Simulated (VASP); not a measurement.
Set up this calculation in VASP 6.6.1, as the native input.

```
Task                   : relaxation of cell and atoms
Functional             : LDA
Potentials or basis    : VASP PAW LDA potentials, release 64 (B, N)
Cutoff                 : 600 eV
k mesh                 : 10 × 10 × 10
Occupations            : gaussian, width 0.1 eV
Spin                   : no spin polarisation
Dipole correction      : no
Further INCAR settings : ALGO = Normal; EDIFF = 1e-07; IBRION = 2; EDIFFG = -0.05; NSW = 100; ISIF = 3
```

The structure of BN lies in POSCAR:

```
BN
1.0
    0.0000000000      1.8075000000      1.8075000000
    1.8075000000      0.0000000000      1.8075000000
    1.8075000000      1.8075000000      0.0000000000
B N
1 1
Direct
    0.0000000000      0.0000000000      0.0000000000
    0.7500000000      0.7500000000      0.7500000000
```

These files were run (other wordings do the same):

INCAR

```
  PREC = Accurate
  ENCUT = 600
  EDIFF = 1E-7
  ISMEAR = 0
  SIGMA = 0.1
  LREAL = F
  LASPH = T
  NELM = 120
  ALGO = Normal
  ISIF = 3
  LWAVE = F
  LCHARG = F
  GGA = CA
  IBRION = 2
  NSW = 100
  EDIFFG = -0.05
  GGA_COMPAT = F
  NELMIN = 4
```

KPOINTS

```
regular mesh
0
Gamma
  10 10 10
```

Potentials or basis: VASP PAW LDA potentials, release 64 (B, N).

Launch:

```console
$ cat potpaw_LDA.64/B/POTCAR potpaw_LDA.64/N/POTCAR > POTCAR
$ mpirun -np 1 vasp_std > vasp.out
```

Results of the run:

* Relaxed volume: 5.75 Å³/atom
* Relaxed cell: a = 2.533 Å, b = 2.533 Å, c = 2.533 Å, α = 60.00°, β = 60.00°, γ = 60.00°
* Space group after relaxing (to 0.1 Å): F-43m (No. 216)
* Energy gained by relaxing: 5.2 meV/atom
* Ionic steps: 3
* Pressure after relaxing: -0.1 GPa
* Band gap on the k mesh: 4.38 eV (least direct gap 8.81 eV)

It took 11 s on 1 thread of AMD EPYC (Zen 3), with other jobs on the host, peak memory 0.08 GiB.
